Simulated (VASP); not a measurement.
# InAs (F-43m) in VASP: further runs

Runs on InAs. Level: LDA. Tasks: relaxation of cell and atoms.

Program: VASP 6.6.1. These are calculated values, not measurements. Logs are shortened: lines on timing, memory, paths and dates and some standing lists are left out, and cuts for length are marked.

**1. The cell of the first run**

The structure is cubic, space group F-43m (No. 216). The conventional cell has a = 5.830 Å, b = 5.830 Å, c = 5.830 Å, α = 90.00°, β = 90.00°, γ = 90.00°. In (site symmetry -43m) has 4 As at 2.52 Å within 3.3 Å. As (site symmetry -43m) has 4 In at 2.52 Å within 3.3 Å.

**2. Relaxation of cell and atoms, LDA, target pressure 3 GPa, at which the enthalpy is minimised**

Input file INCAR:

```
SYSTEM = InAs
PREC     = Accurate       ! precision mode
ENCUT    = 500            ! plane-wave cutoff, eV
EDIFF    = 1E-7           ! SCF threshold, eV
ISMEAR   = 0              ! smearing method
SIGMA    = 0.01           ! smearing width, eV
LREAL    = .False.        ! projectors in reciprocal space
LASPH    = .True.         ! aspherical terms in the spheres
NELM     = 120            ! most SCF steps
ALGO     = Normal         ! electronic algorithm
ISIF     = 3              ! what is computed and relaxed
LWAVE    = .False.        ! write WAVECAR
LCHARG   = .False.        ! write CHGCAR
IBRION   = 2              ! ionic algorithm
NSW      = 70             ! ionic steps
EDIFFG   = -0.004         ! ionic threshold
PSTRESS  = 30.0         
GGA_COMPAT= .False.      
NELMIN   = 4
```

Input file KPOINTS:

```
Automatic mesh
0
Gamma
  10 10 10
  0 0 0
```

Input file POSCAR:

```
InAs
1.0
    0.0000000000      2.9150511187      2.9150511187
    2.9150511187      0.0000000000      2.9150511187
    2.9150511187      2.9150511187      0.0000000000
In As
1 1
Direct
    0.0000000000      0.0000000000      0.0000000000
    0.2500000000      0.2500000000      0.2500000000
```

Potentials or basis: VASP PAW LDA potentials, release 64 (In_d, As).

Started as:

```console
> cat potpaw_LDA.64/In_d/POTCAR potpaw_LDA.64/As/POTCAR > POTCAR
> mpirun -np 1 vasp_std > vasp.out
```

OUTCAR:

```text
SYSTEM = InAs
   PREC = Accurate
   ENCUT = 500
   EDIFF = 1E-7
   ISMEAR = 0
   LREAL = .False.
   LASPH = .True.
   NELM = 120
   ISIF = 3
   IBRION = 2
   NSW = 70
   EDIFFG = -0.004
   PSTRESS = 30.0
   NELMIN = 4

 ion  position               nearest neighbor table
   1  0.000  0.000  0.000-   2 2.52   2 2.52   2 2.52   2 2.52
   2  0.250  0.250  0.250-   1 2.52   1 2.52   1 2.52   1 2.52

  LATTYP: Found a face centered cubic cell.
 ALAT       =     5.8301022374

  Lattice vectors:

 A1 = (   0.0000000000,   2.9150511187,   2.9150511187)
 A2 = (   2.9150511187,   0.0000000000,   2.9150511187)
 A3 = (   2.9150511187,   2.9150511187,   0.0000000000)

Analysis of symmetry for initial positions (statically):
=====================================================================
 Subroutine PRICEL returns:
 Original cell was already a primitive cell.

 Routine SETGRP: Setting up the symmetry group for a
 face centered cubic supercell.

 Subroutine GETGRP returns: Found 24 space group operations
 (whereof 24 operations were pure point group operations)
 out of a pool of 48 trial point group operations.

The static configuration has the point symmetry T_d .

Analysis of symmetry for dynamics (positions and initial velocities):
=====================================================================
 Subroutine PRICEL returns:
 Original cell was already a primitive cell.

 Routine SETGRP: Setting up the symmetry group for a
 face centered cubic supercell.

 Subroutine GETGRP returns: Found 24 space group operations
 (whereof 24 operations were pure point group operations)
 out of a pool of 48 trial point group operations.

The dynamic configuration has the point symmetry T_d .

 Subroutine INISYM returns: Found 24 space group operations
 (whereof 24 operations are pure point group operations),
 and found     1 'primitive' translations

----------------------------------------------------------------------------------------

                                     Primitive cell

  volume of cell :      49.5414

  direct lattice vectors                    reciprocal lattice vectors
     0.000000000  2.915051119  2.915051119    -0.171523579  0.171523579  0.171523579
     2.915051119  0.000000000  2.915051119     0.171523579 -0.171523579  0.171523579
     2.915051119  2.915051119  0.000000000     0.171523579  0.171523579 -0.171523579

  length of vectors
     4.122504827  4.122504827  4.122504827     0.297087553  0.297087553  0.297087553

  position of ions in fractional coordinates (direct lattice)
     0.000000000  0.000000000  0.000000000
     0.250000000  0.250000000  0.250000000

  ion indices of the primitive-cell ions
   primitive index   ion index
                 1           1
                 2           2

----------------------------------------------------------------------------------------

 KPOINTS: Automatic mesh

Automatic generation of k-mesh.
 Grid dimensions read from file:
 generate k-points for:   10   10   10

 Generating k-lattice:

  Cartesian coordinates                     Fractional coordinates (reciprocal lattice)
    -0.017152358  0.017152358  0.017152358     0.100000000  0.000000000  0.000000000
     0.017152358 -0.017152358  0.017152358     0.000000000  0.100000000  0.000000000
     0.017152358  0.017152358 -0.017152358     0.000000000  0.000000000  0.100000000

  Length of vectors
     0.029708755  0.029708755  0.029708755

  Shift w.r.t. Gamma in fractional coordinates (k-lattice)
     0.000000000  0.000000000  0.000000000

 Subroutine IBZKPT returns following result:
 ===========================================

 Found     47 irreducible k-points:

 Following reciprocal coordinates:
            Coordinates               Weight
  0.000000  0.000000  0.000000      1.000000
  0.100000  0.000000  0.000000      8.000000
  0.200000  0.000000  0.000000      8.000000
  0.300000  0.000000  0.000000      8.000000
  0.400000  0.000000  0.000000      8.000000
  0.500000  0.000000  0.000000      4.000000
[... 16 lines left out ...]
  0.300000  0.300000  0.000000      6.000000
  0.400000  0.300000  0.000000     24.000000
 [... further k-points ...]
   k-points           NKPTS =     47   k-points in BZ     NKDIM =     47   number of bands    NBANDS=     13
   number of dos      NEDOS =    301   number of ions     NIONS =      2
   total plane-waves  NPLWV =  27000
   dimension x,y,z NGX =    30 NGY =   30 NGZ =   30
   dimension x,y,z NGXF=    60 NGYF=   60 NGZF=   60
   ions per type =               1   1
   NGX,Y,Z   is equivalent  to a cutoff of  12.10, 12.10, 12.10 a.u.
   NGXF,Y,Z  is equivalent  to a cutoff of  24.20, 24.20, 24.20 a.u.
 SYSTEM =  InAs
   PREC   = accura    normal or accurate (medium, high low for compatibility)
   ISTART =      0    job   : 0-new  1-cont  2-samecut
   ICHARG =      2    charge: 1-file 2-atom 10-const
   ISPIN  =      1    spin polarized calculation?
   LNONCOLLINEAR =      F non collinear calculations
   LSORBIT =      F    spin-orbit coupling
   LASPH  =      T    aspherical Exc in radial PAW
   ENCUT  =  500.0 eV  36.75 Ry    6.06 a.u.   7.52  7.52  7.52*2*pi/ulx,y,z
   NELM   =    120;   NELMIN=  4; NELMDL= -5     # of ELM steps
   EDIFF  = 0.1E-06   stopping-criterion for ELM
   LREAL  =      F    real-space projection
   EDIFFG = -.4E-02   stopping-criterion for IOM
   NSW    =     70    number of steps for IOM
   IBRION =      2    ionic relax: 0-MD 1-quasi-New 2-CG
   NFREE  =      1    steps in history (QN), initial steepest desc. (CG)
   ISIF   =      3    stress and relaxation
   ISYM   =      2    0-nonsym 1-usesym 2-fastsym
   POTIM  = 0.5000    time-step for ionic-motion
   TEBEG  =    0.0;   TEEND  =   0.0 temperature during run
   PSTRESS=   30.0 pullay stress
   NELECT =      18.0000    total number of electrons
   NUPDOWN=      -1.0000    fix difference up-down
   EMIN   =  10.00;   EMAX   =-10.00  energy-range for DOS
   EFERMI =   0.00;   METHOD = LEGACY
   ISMEAR =     0;   SIGMA  =   0.01  broadening in eV -4-tet -1-fermi 0-gaus
   EFERMI_NEDOS =   21; number of points for ismear=-14 and -15
   IALGO  =     38    algorithm
   IMIX   =      4    mixing-type and parameters
     AMIX     =   0.40;   BMIX     =  1.00
     AMIX_MAG =   1.60;   BMIX_MAG =  1.00
  volume/ion in A,a.u.               =      24.77       167.16
  Fermi-wavevector in a.u.,A,eV,Ry     =   1.168179  2.207539 18.567092  1.364643
  Thomas-Fermi vector in A             =   2.304669
   LORBIT       =      0    0 simple, 1 ext, 2 COOP (PROOUT), +10 PAW based schemes
   GGA     = CA    functional components
   LHFCALC =     F    Hartree Fock is set to
   AEXX    =    0.0000 exact exchange contribution
   IVDW    =     0    specifies the selected vdW correction
   LEPSILON=     F    determine dielectric tensor
   LRPA    =     F    only Hartree local field effects (RPA)
 conjugate gradient relaxation of ions
 non-spin polarized calculation
 Gauss-broadening in eV      SIGMA  =   0.01
  energy-cutoff  :      500.00
  volume of cell :       49.54
 maximum number of plane-waves:      1295
   NGX = 15   NGY = 15   NGZ = 15

--------------------------------------- Ionic step        1  -------------------------------------------

 number of electron      18.0000012 magnetization

 Free energy of the ion-electron system (eV)
  ---------------------------------------------------
  ext. energy  EPLUGINS =         0.00000000
  ---------------------------------------------------
  free energy    TOTEN  =        -8.91071650 eV

  energy without entropy =       -8.91071650  energy(sigma->0) =       -8.91071650

------------------------ aborting loop because EDIFF is reached ----------------------------------------

  FORCE on cell =-STRESS in cart. coord.  units (eV):
  Direction    XX          YY          ZZ          XY          YZ          ZX
  --------------------------------------------------------------------------------------
  -------------------------------------------------------------------------------------
  Total        2.4040318      2.4040318      2.4040318      0.0000000      0.0000000     -0.0000000
  in kB       77.7467562     77.7467562     77.7467562      0.0000000      0.0000000     -0.0000000
  external PRESSURE =      47.7467562 kB  Pullay stress =      30.0000000 kB
[... 61 lines left out ...]
  enthalpy is  TOTEN    =        -7.9977613614 eV   P V=        1.0303175574

--------------------------------------- Ionic step        3  -------------------------------------------

 number of electron      17.9999989 magnetization

 Free energy of the ion-electron system (eV)
  ---------------------------------------------------
  ext. energy  EPLUGINS =         0.00000000
  ---------------------------------------------------
  free energy    TOTEN  =        -9.00680959 eV

  energy without entropy =       -9.00679417  energy(sigma->0) =       -9.00680188

 E-fermi :   4.8928     XC(G=0):  -9.6368

 val. band max:        4.8897475717   @ k =   0.0000   0.0000   0.0000
 cond. band min:       5.8112491423   @ k =   0.5000   0.0000   0.0000
 fundamental gap:      0.9215015706
 Fermi energy:         4.8927930822

 k-point     1 :       0.0000    0.0000    0.0000
  band No.  band energies     occupation
      1      -9.5889      2.00000
      2      -9.5889      2.00000
      3      -9.5889      2.00000
      4      -9.4369      2.00000
      5      -9.4369      2.00000
      6      -7.3761      2.00000
      7       4.7618      2.00000
      8       4.8897      1.33334
      9       4.8897      1.33334
     10       4.8897      1.33331
     11       8.7321      0.00000
     12       8.7321      0.00000
     13       8.7321      0.00000
[... 353 lines left out ...]
 k-point    24 :       0.4000    0.3000    0.0000
  band No.  band energies     occupation
      1      -9.7737      2.00000
      2      -9.5160      2.00000
      3      -9.5128      2.00000
      4      -9.4711      2.00000
      5      -9.4162      2.00000
      6      -5.7575      2.00000
      7      -0.3031      2.00000
      8       2.4887      2.00000
      9       2.7817      2.00000
     10       6.7621      0.00000
     11       7.6379      0.00000
     12      11.6044      0.00000
     13      12.3963      0.00000

 [... further k-points ...]

------------------------ aborting loop because EDIFF is reached ----------------------------------------

  FORCE on cell =-STRESS in cart. coord.  units (eV):
  Direction    XX          YY          ZZ          XY          YZ          ZX
  --------------------------------------------------------------------------------------
  -------------------------------------------------------------------------------------
  Total        0.9775595      0.9775595      0.9775595     -0.0000000      0.0000000     -0.0000000
  in kB       29.8482604     29.8482604     29.8482604     -0.0000000      0.0000000     -0.0000000
  external PRESSURE =      -0.1517396 kB  Pullay stress =      30.0000000 kB
[... 17 lines left out ...]
  FREE ENERGIE OF THE ION-ELECTRON SYSTEM (eV)
  ---------------------------------------------------
  free  energy   TOTEN  =        -9.0068095932 eV

  energy  without entropy=       -9.0067941669  energy(sigma->0) =       -9.00680188

  enthalpy is  TOTEN    =        -8.0242804669 eV   P V=        0.9825291262

 reached required accuracy - stopping structural energy minimisation
```

It took 55 s on 1 thread of Intel Xeon (Emerald Rapids), shared host; peak memory 0.17 GiB.

What came out:

```yaml
Free_energy: -9.0068 eV
Relaxed_volume: 26.24 Å³/atom
Relaxed_cell: a = 4.202 Å, b = 4.202 Å, c = 4.202 Å, α = 60.00°, β = 60.00°, γ = 60.00°
Space_group_after_relaxing_to_0.1_Å: F-43m (No. 216)
Energy_change_on_relaxing_the_run_minimises_the_enthalpy: -48.0 meV/atom
Ionic_steps: 3
Pressure_after_relaxing: 3.0 GPa
Band_gap_on_the_k_mesh: zero (filled and empty bands touch)
```

The path:
| step | energy change (eV) | largest force (eV/Å) | pressure (GPa) | volume (Å³) |
| --- | --- | --- | --- | --- |
| 1 | 0.0000 | 0.0000 | 7.77 | 49.54 |
| 2 | -0.1174 | 0.0000 | -0.19 | 55.03 |
| 3 | -0.0961 | 0.0000 | 2.98 | 52.47 |

Final structure:
```
In As
1.0
     0.00000    2.97145    2.97145
     2.97145    0.00000    2.97145
     2.97145    2.97145    0.00000
In As
1 1
Direct
  0.00000 0.00000 0.00000
  0.25000 0.25000 0.25000
```

Caveat: the cell is relaxed towards a set pressure, so the run minimises the enthalpy, not the energy; semilocal functionals underestimate gaps, and a narrow one can read as zero; spin-orbit coupling is left out, which moves the levels of the heavy elements.

(Part 1 of 2 ends here.)

The gap in the log of VASP goes by the Fermi energy; the results here count the filled bands.